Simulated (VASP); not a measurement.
Write the native input for VASP 6.6.1 that does the following.

* Task: single point
* Functional: r2SCAN
* Dispersion: rVV10
* Potentials or basis: VASP PAW PBE potentials, release 64 (S, Mo_sv)
* Cutoff: 440 eV
* k mesh: 12 × 12 × 1
* Occupations: gaussian, width 0.03 eV
* Spin: no spin polarisation
* Dipole correction: yes
* Further INCAR settings: ALGO = Normal; EDIFF = 1e-06; NBANDS = 20

System: MoS2, a sheet with vacuum.

```
S Mo
1.0
     3.17229    0.00000    0.00000
    -1.58615    2.74729    0.00000
     0.00000    0.00000   30.04000
S Mo
2 1
Direct
  0.66667 0.33333 0.23317
  0.66667 0.33333 0.33674
  0.33333 0.66667 0.28495
```

The input as run:

POSCAR

```
MoS2
1.0
    3.1722942575      0.0000000000      0.0000000000
   -1.5861471287      2.7472874153      0.0000000000
    0.0000000000      0.0000000000     30.0399999981
S Mo
2 1
Direct
    0.6666666667      0.3333333333      0.2331688146
    0.6666666667      0.3333333333      0.3367379764
    0.3333333333      0.6666666667      0.2849533955
```

INCAR.step1

```
ALGO = Normal
DIPOL = 0.5 0.5 0.285
EDIFF = 1E-5
ENCUT = 440
GGA = PE
GGA_COMPAT = F
IDIPOL = 3
ISMEAR = 0
LASPH = T
LCHARG = F
LDIPOL = T
LREAL = F
LWAVE = T
NBANDS = 20
NELM = 120
NELMDL = -8
PREC = Accurate
SIGMA = 0.03
```

INCAR.step2

```
ALGO = Normal
BPARAM = 11.95
CPARAM = 0.0093
DIPOL = 0.5 0.5 0.285
EDIFF = 1E-6
ENCUT = 440
GGA_COMPAT = F
IDIPOL = 3
ISIF = 2
ISMEAR = 0
ISTART = 1
IVDW_NL = 2
LASPH = T
LCHARG = F
LDIPOL = T
LMIXTAU = T
LREAL = F
LUSE_VDW = T
LWAVE = F
METAGGA = R2SCAN
NBANDS = 20
NELM = 120
PREC = Accurate
SIGMA = 0.03
```

KPOINTS

```
k-points
0
Gamma
  12 12 1
```

Potentials or basis: VASP PAW PBE potentials, release 64 (S, Mo_sv).

Run with:

```bash
$ cat potpaw_PBE.64/S/POTCAR potpaw_PBE.64/Mo_sv/POTCAR > POTCAR
$ cp INCAR.step1 INCAR
$ mpirun -np 1 vasp_std > vasp.out
$ cp INCAR.step2 INCAR
$ mpirun -np 1 vasp_std > vasp.out
```

Results of the run:

The largest force is 0.016 eV/Å and the band gap on the k mesh is 1.78 eV (least direct gap 1.82 eV).

Caveat: the PAW data sets were made with another functional, which shifts forces and pressure a little.

It took 18 min on 1 thread of Intel Xeon 8481C, on a shared host, peak memory 0.84 GiB.
